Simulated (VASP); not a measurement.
# Cs in VASP: single point with PBE

Aim: the single point of Cs with PBE.

Everything below comes from runs of VASP 6.6.1. Logs are shortened: lines on timing, memory, paths and dates and some standing lists are left out, and cuts for length are marked.

## 1. The cell of the first run

The cell holds a sublattice, 2 atoms: a = 7.500 Å, b = 7.500 Å, c = 7.500 Å, α = 60.00°, β = 60.00°, γ = 60.00°.

## 2. Single point, PBE

Input file INCAR:

```
ALGO     = Normal         # electronic algorithm
EDIFF    = 1E-6           # SCF threshold, eV
ENCUT    = 400            # plane-wave cutoff, eV
GGA      = PE             # functional
GGA_COMPAT= F            
ISIF     = 2              # what is computed and relaxed
ISMEAR   = 0              # smearing method
LASPH    = T              # aspherical terms in the spheres
LCHARG   = F              # write CHGCAR
LREAL    = F              # projectors in reciprocal space
LWAVE    = F              # write WAVECAR
NBANDS   = 16             # bands
NELM     = 120            # most SCF steps
PREC     = Accurate       # precision mode
SIGMA    = 0.1            # smearing width, eV
```

Input file KPOINTS:

```
k-points
0
Gamma
  4 4 4
```

Input file POSCAR:

```
Cs
1.0
    0.0000000000      5.3035150000      5.3035150000
    5.3035150000      0.0000000000      5.3035150000
    5.3035150000      5.3035150000      0.0000000000
Cs
2
Direct
    0.7500000000      0.7500000000      0.7500000000
    0.2500000000      0.2500000000      0.2500000000
```

Potentials or basis: VASP PAW PBE potentials, release 64 (Cs_sv).

On the command line:

```sh
cat potpaw_PBE.64/Cs_sv/POTCAR > POTCAR
mpirun -np 1 vasp_std > vasp.out
```

OUTCAR:

```text
EDIFF = 1E-6
   ENCUT = 400
   GGA = PE
   ISIF = 2
   ISMEAR = 0
   LASPH = T
   LREAL = F
   NELM = 120
   PREC = Accurate

 ion  position               nearest neighbor table
   1  0.750  0.750  0.750-
   2  0.250  0.250  0.250-

  LATTYP: Found a face centered cubic cell.
 ALAT       =    10.6070300000

  Lattice vectors:

 A1 = (   0.0000000000,   5.3035150000,   5.3035150000)
 A2 = (   5.3035150000,   0.0000000000,   5.3035150000)
 A3 = (   5.3035150000,   5.3035150000,   0.0000000000)

Analysis of symmetry for initial positions (statically):
=====================================================================
 Subroutine PRICEL returns following result:

  LATTYP: Found a simple cubic cell.
 ALAT       =     5.3035150000

  Lattice vectors:

 A1 = (  -5.3035150000,   0.0000000000,   0.0000000000)
 A2 = (   0.0000000000,   0.0000000000,   5.3035150000)
 A3 = (   0.0000000000,   5.3035150000,   0.0000000000)

   2 primitive cells build up your supercell.

 Routine SETGRP: Setting up the symmetry group for a
 face centered cubic supercell.

 Subroutine GETGRP returns: Found 48 space group operations
 (whereof 48 operations were pure point group operations)
 out of a pool of 48 trial point group operations.

The static configuration has the point symmetry O_h .

Analysis of symmetry for dynamics (positions and initial velocities):
=====================================================================
 Subroutine PRICEL returns following result:

  LATTYP: Found a simple cubic cell.
 ALAT       =     5.3035150000

  Lattice vectors:

 A1 = (  -5.3035150000,   0.0000000000,   0.0000000000)
 A2 = (   0.0000000000,   0.0000000000,   5.3035150000)
 A3 = (   0.0000000000,   5.3035150000,   0.0000000000)

   2 primitive cells build up your supercell.

 Routine SETGRP: Setting up the symmetry group for a
 face centered cubic supercell.

 Subroutine GETGRP returns: Found 48 space group operations
 (whereof 48 operations were pure point group operations)
 out of a pool of 48 trial point group operations.

The dynamic configuration has the point symmetry O_h .
[... 70 lines left out ...]
 SYSTEM =  unknown system
   PREC   = accura    normal or accurate (medium, high low for compatibility)
   ISTART =      0    job   : 0-new  1-cont  2-samecut
   ICHARG =      2    charge: 1-file 2-atom 10-const
   ISPIN  =      1    spin polarized calculation?
   LNONCOLLINEAR =      F non collinear calculations
   LSORBIT =      F    spin-orbit coupling
   LASPH  =      T    aspherical Exc in radial PAW
   ENCUT  =  400.0 eV  29.40 Ry    5.42 a.u.  12.23 12.23 12.23*2*pi/ulx,y,z
   NELM   =    120;   NELMIN=  2; NELMDL= -5     # of ELM steps
   EDIFF  = 0.1E-05   stopping-criterion for ELM
   LREAL  =      F    real-space projection
   EDIFFG = 0.1E-04   stopping-criterion for IOM
   NSW    =      0    number of steps for IOM
   IBRION =     -1    ionic relax: 0-MD 1-quasi-New 2-CG
   NFREE  =      0    steps in history (QN), initial steepest desc. (CG)
   ISIF   =      2    stress and relaxation
   ISYM   =      2    0-nonsym 1-usesym 2-fastsym
   POTIM  = 0.5000    time-step for ionic-motion
   TEBEG  =    0.0;   TEEND  =   0.0 temperature during run
   PSTRESS=    0.0 pullay stress
   NELECT =      18.0000    total number of electrons
   NUPDOWN=      -1.0000    fix difference up-down
   EMIN   =  10.00;   EMAX   =-10.00  energy-range for DOS
   EFERMI =   0.00;   METHOD = LEGACY
   ISMEAR =     0;   SIGMA  =   0.10  broadening in eV -4-tet -1-fermi 0-gaus
   EFERMI_NEDOS =   21; number of points for ismear=-14 and -15
   IALGO  =     38    algorithm
   IMIX   =      4    mixing-type and parameters
     AMIX     =   0.40;   BMIX     =  1.00
     AMIX_MAG =   1.60;   BMIX_MAG =  1.00
  volume/ion in A,a.u.               =     149.17      1006.67
  Fermi-wavevector in a.u.,A,eV,Ry     =   0.642084  1.213363  5.609300  0.412272
  Thomas-Fermi vector in A             =   1.708637
   LORBIT       =      0    0 simple, 1 ext, 2 COOP (PROOUT), +10 PAW based schemes
   GGA     = PE    functional components
   LHFCALC =     F    Hartree Fock is set to
   AEXX    =    0.0000 exact exchange contribution
   IVDW    =     0    specifies the selected vdW correction
   LEPSILON=     F    determine dielectric tensor
   LRPA    =     F    only Hartree local field effects (RPA)
 non-spin polarized calculation
 Gauss-broadening in eV      SIGMA  =   0.10
  energy-cutoff  :      400.00
  volume of cell :      298.35
 maximum number of plane-waves:      5521
 NGX is ok and might be reduce to    50
   NGX = 25   NGY = 25   NGZ = 25

 number of electron      17.9999996 magnetization

 Free energy of the ion-electron system (eV)
  ---------------------------------------------------
  ext. energy  EPLUGINS =         0.00000000
  ---------------------------------------------------
  free energy    TOTEN  =        -1.52576981 eV

  energy without entropy =       -1.51687311  energy(sigma->0) =       -1.52132146

 E-fermi :   0.0607     XC(G=0):  -4.7801

 val. band max:       -0.3012806964   @ k =   0.5000   0.5000   0.0000
 cond. band min:       0.1647576156   @ k =  -0.2500   0.5000   0.2500
 fundamental gap:      0.4660383120
 Fermi energy:         0.0606546474

 k-point     1 :       0.0000    0.0000    0.0000
  band No.  band energies     occupation
      1     -24.2168      2.00000
      2     -24.2081      2.00000
      3     -11.0437      2.00000
      4     -11.0437      2.00000
      5     -11.0437      2.00000
      6     -10.9724      2.00000
[... 129 lines left out ...]
      3     -11.0594      2.00000
      4     -11.0594      2.00000
      5     -11.0097      2.00000
      6     -11.0097      2.00000
[... 8 lines left out ...]
     15       2.0001      0.00000
     16       2.0001      0.00000

------------------------ aborting loop because EDIFF is reached ----------------------------------------

  FORCE on cell =-STRESS in cart. coord.  units (eV):
  Direction    XX          YY          ZZ          XY          YZ          ZX
  --------------------------------------------------------------------------------------
  -------------------------------------------------------------------------------------
  Total       -0.3616561     -0.3616561     -0.3616561     -0.0000000      0.0000000     -0.0000000
  in kB       -1.9421600     -1.9421600     -1.9421600     -0.0000000      0.0000000     -0.0000000
  external PRESSURE =      -1.9421600 kB  Pullay stress =       0.0000000 kB

 VOLUME and BASIS-vectors are now :
 -----------------------------------------------------------------------------
  energy-cutoff  :      400.00
  volume of cell :      298.35
      direct lattice vectors                 reciprocal lattice vectors
     0.000000000  5.303515000  5.303515000    -0.094277097  0.094277097  0.094277097
     5.303515000  0.000000000  5.303515000     0.094277097 -0.094277097  0.094277097
     5.303515000  5.303515000  0.000000000     0.094277097  0.094277097 -0.094277097

 POSITION                                       TOTAL-FORCE (eV/Angst)
 -----------------------------------------------------------------------------------
      7.95527      7.95527      7.95527         0.000000      0.000000     -0.000000
      2.65176      2.65176      2.65176        -0.000000     -0.000000      0.000000
 -----------------------------------------------------------------------------------
    total drift:                               -0.000000      0.000000     -0.000000

  FREE ENERGIE OF THE ION-ELECTRON SYSTEM (eV)
  ---------------------------------------------------
  free  energy   TOTEN  =        -1.5257698107 eV

  energy  without entropy=       -1.5168731144  energy(sigma->0) =       -1.52132146
```

OSZICAR:

```text
N       E                     dE             d eps       ncg     rms          rms(c)
DAV:   1     0.134934619216E+03    0.13493E+03   -0.51172E+03   256   0.648E+02
DAV:   2     0.177609906860E+02   -0.11717E+03   -0.11288E+03   408   0.136E+02
DAV:   3    -0.102825339559E+01   -0.18789E+02   -0.18753E+02   336   0.591E+01
DAV:   4    -0.151933649699E+01   -0.49108E+00   -0.49101E+00   312   0.110E+01
DAV:   5    -0.152325149902E+01   -0.39150E-02   -0.39149E-02   368   0.102E+00    0.189E-01
DAV:   6    -0.152412443270E+01   -0.87293E-03   -0.26299E-03   352   0.235E-01    0.137E-01
DAV:   7    -0.152559726331E+01   -0.14728E-02   -0.70456E-03   320   0.381E-01    0.538E-02
DAV:   8    -0.152573952068E+01   -0.14226E-03   -0.30948E-04   352   0.749E-02    0.146E-02
DAV:   9    -0.152576375888E+01   -0.24238E-04   -0.61048E-05   344   0.331E-02    0.830E-03
DAV:  10    -0.152576967192E+01   -0.59130E-05   -0.12672E-05   320   0.123E-02    0.151E-03
DAV:  11    -0.152576981070E+01   -0.13878E-06   -0.62170E-07   304   0.384E-03
   1 F= -.15257698E+01 E0= -.15213215E+01  d E =-.889670E-02
```

stdout:

```text
POSCAR found type information on POSCAR Cs
 POSCAR found :  1 types and       2 ions
 scaLAPACK will be used
 LDA part: xc-table for (Slater+PW92), standard interpolation
 POSCAR, INCAR and KPOINTS ok, starting setup
 FFT: planning ... GRIDC
 FFT: planning ... GRID_SOFT
 FFT: planning ... GRID
 WAVECAR not read
 entering main loop
```

Run time: 31 s. Hardware: 1 thread of AMD EPYC 7R13 (Zen 3), shared host; peak memory 0.29 GiB.

What came out:

```
Free energy            : -1.5258 eV
Pressure               : -0.2 GPa
Band gap on the k mesh : zero (bands 9 and 10 overlap by 0.51 eV)
```

Caveat: spin-orbit coupling is left out, which moves the levels of the heavy elements.
